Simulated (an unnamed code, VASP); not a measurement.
# Al2Cu: VASP beside the unnamed code

File POSCAR:

```
Al2Cu
1.0
    4.1051820000      0.0000000000      0.0000000000
    0.0000000000      4.1051820000      0.0000000000
    0.0000000000      0.0000000000      2.8913130000
Al Cu
2 1
Direct
    0.5000000000      0.0000000000      0.5000000000
    0.0000000000      0.5000000000      0.5000000000
    0.0000000000      0.0000000000      0.0000000000
```

INCAR.step1

```
SYSTEM = Al2Cu
ALGO = Normal ; EDIFF = 1E-4
ENCUT = 520 ; GGA = PE
ISMEAR = 0 ; LASPH = .TRUE.
LCHARG = .FALSE. ; LREAL = .FALSE.
LWAVE = .TRUE. ; NBANDS = 16
NELM = 60 ; PREC = Accurate
SIGMA = 0.1
```

The input INCAR.step2:

```
SYSTEM = Al2Cu
ALGO = Normal ; EDIFF = 1E-6
ENCUT = 520 ; ISIF = 2
ISMEAR = 0 ; ISTART = 1
LASPH = .TRUE. ; LCHARG = .FALSE.
LMIXTAU = .TRUE. ; LREAL = .FALSE.
LWAVE = .FALSE. ; METAGGA = R2SCAN
NBANDS = 16 ; NELM = 60
PREC = Accurate ; SIGMA = 0.1
```

The input KPOINTS:

```
k-points
0
G
  4 4 6
  0 0 0
```

Input for the unnamed code:

```yaml
crystal:
  lattice:
    - [4.105182, 0.0, 0.0]
    - [0.0, 4.105182, 0.0]
    - [0.0, 0.0, 2.891313]
  atoms:
    - { symbol: Al, position: [0.5, 0.0, 0.5] }
    - { symbol: Al, position: [0.0, 0.5, 0.5] }
    - { symbol: Cu, position: [0.0, 0.0, 0.0] }
basis:
  ecutwfc: 500
kpoints:
  mp_grid: { grid: [4, 4, 6] }
hamiltonian:
  xc: r2scan
scf:
  occupations: { method: gaussian, width: 0.1 }
  lower_state_search: "off"
output:
  forces: true
  stress: true
  eigenvalues: true
```

Alike in both runs: task single point; functional r2SCAN; k mesh 4 × 4 × 6; occupations gaussian, width 0.1 eV; no spin polarisation.

|  | VASP | unnamed code |
| --- | --- | --- |
| version | VASP 6.6.1 | unnamed code |
| potentials or method | VASP PAW PBE potentials, release 64 (Al, Cu) | scalar-relativistic, plane waves, PAW |
| plane-wave cutoff (eV) | 520 | 500 |
| valence electrons in the cell | 17 | 25 |

```tsv
	VASP	unnamed code	unnamed code less VASP
gap on the k mesh at the Fermi level (eV)	none	none	-
pressure (GPa)	-2.3	-2.2	+0.12
traceless stress, the component that is largest in VASP (GPa)	2.07	2.01	-0.057
```

VASP's potentials were made for PBE, not for r2SCAN. A gap of «none» marks a metal or a gap that the smearing closes. VASP's potentials hold 17 valence electrons a cell and the unnamed code's 25, so a difference there can come from the potentials and not from the codes.

The k mesh is coarse, so the values compare programs but aren't converged.

Time and hardware:

|  | VASP | unnamed code |
| --- | --- | --- |
| wall time | not given | 2.4 s |
| run on | 1 core | 1 thread |
| processor | Intel Xeon 6975P-C (Granite Rapids) | Intel Xeon 6975P-C (Granite Rapids) |
| launch command | `mpirun -np 1 vasp_std > vasp.out` | `dft run input.yaml --threads 1 --pin off --max-ram 2560MiB --backend cpu --events-out ev --progress --plain --runs-dir out` |

Each run was timed once on a shared host, so it is rough. A time includes anything else that the run computed. The unnamed code was a development build.
